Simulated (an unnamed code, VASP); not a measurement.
Si4O in VASP and in the unnamed code

The input INCAR:

```
SYSTEM = Si4O
ALGO = Normal ; EDIFF = 1E-6
ENCUT = 600 ; GGA = CA
GGA_COMPAT = .False. ; ISIF = 2
ISMEAR = 1 ; LASPH = .True.
LCHARG = .True. ; LELF = .True.
LREAL = .False. ; LVHAR = .True.
LWAVE = .False. ; NBANDS = 19
NELM = 120 ; PREC = Accurate
SIGMA = 0.1
```

KPOINTS

```
k-points
0
Gamma
  14 14 14
  0 0 0
```

Contents of POSCAR:

```
Si4O
1.0
   -2.0013763458      2.0013763458      4.7167466419
    2.0013763458     -2.0013763458      4.7167466419
    2.0013763458      2.0013763458     -4.7167466419
Si O
4 1
Direct
    0.6573449004      0.6573449004      0.0000000000
    0.5000000000      0.0000000000      0.5000000000
    0.0000000000      0.5000000000      0.5000000000
    0.3426550996      0.3426550996      0.0000000000
    0.0000000000      0.0000000000      0.0000000000
```

Input for the unnamed code:

```yaml
crystal:
  lattice:
    - [-2.0013763458, 2.0013763458, 4.7167466419]
    - [2.0013763458, -2.0013763458, 4.7167466419]
    - [2.0013763458, 2.0013763458, -4.7167466419]
  atoms:
    - { symbol: Si, position: [0.6573449004, 0.6573449004, 0.0] }
    - { symbol: Si, position: [0.5, 0.0, 0.5] }
    - { symbol: Si, position: [0.0, 0.5, 0.5] }
    - { symbol: Si, position: [0.3426550996, 0.3426550996, 0.0] }
    - { symbol: O, position: [0.0, 0.0, 0.0] }
basis:
  ecutwfc: 420
kpoints:
  mp_grid: { grid: [14, 14, 14] }
hamiltonian:
  xc: lda
scf:
  occupations: { method: methfessel_paxton, width: 0.001 }
  mixing: { algorithm: anderson, beta: 0.3 }
output:
  forces: true
  eigenvalues: true
  stress: true
```

Alike in both runs: task single point; functional LDA; k mesh 14 × 14 × 14; no spin polarisation.

|  | VASP | unnamed code |
| --- | --- | --- |
| version | VASP 6.6.1 | unnamed code |
| potentials or method | VASP PAW LDA potentials, release 64 (Si, O) | scalar-relativistic, plane waves, PAW |
| plane-wave cutoff (eV) | 600 | 420 |
| occupations | methfessel-paxton of order 1, width 0.1 eV | methfessel-paxton of order 1, width 0.001 eV |
| valence electrons in the cell | 22 | 22 |

VASP gave:

```
pressure (GPa)                                                : -4.6
traceless stress, the component that is largest in VASP (GPa) : 0.91
rms of the force components (eV/Å)                            : 0.043
```

Task: Estimate the unnamed code's values.

Result: Pressure (GPa): -4.7; traceless stress, the component that is largest in VASP (GPa): 1.04; rms of the force components (eV/Å): 0.047.

LDA's correlation is that of Perdew and Zunger in VASP and of Perdew and Wang (1992) in the unnamed code. Atom by atom the forces differ by 0.004 eV/Å (rms over components).

How long it took:

- unnamed code: 44 s of wall time on 1 thread of an Intel Xeon at 2.5 GHz (Skylake/Cascade Lake), started by `dft run input.yaml --threads 1 --pin off --max-ram 2560MiB --backend cpu --events-out ev --progress --plain --runs-dir out`.

Each time is that of a single run on a shared host, so it is rough. A run may also have computed things that aren't shown. The unnamed code was a development build.
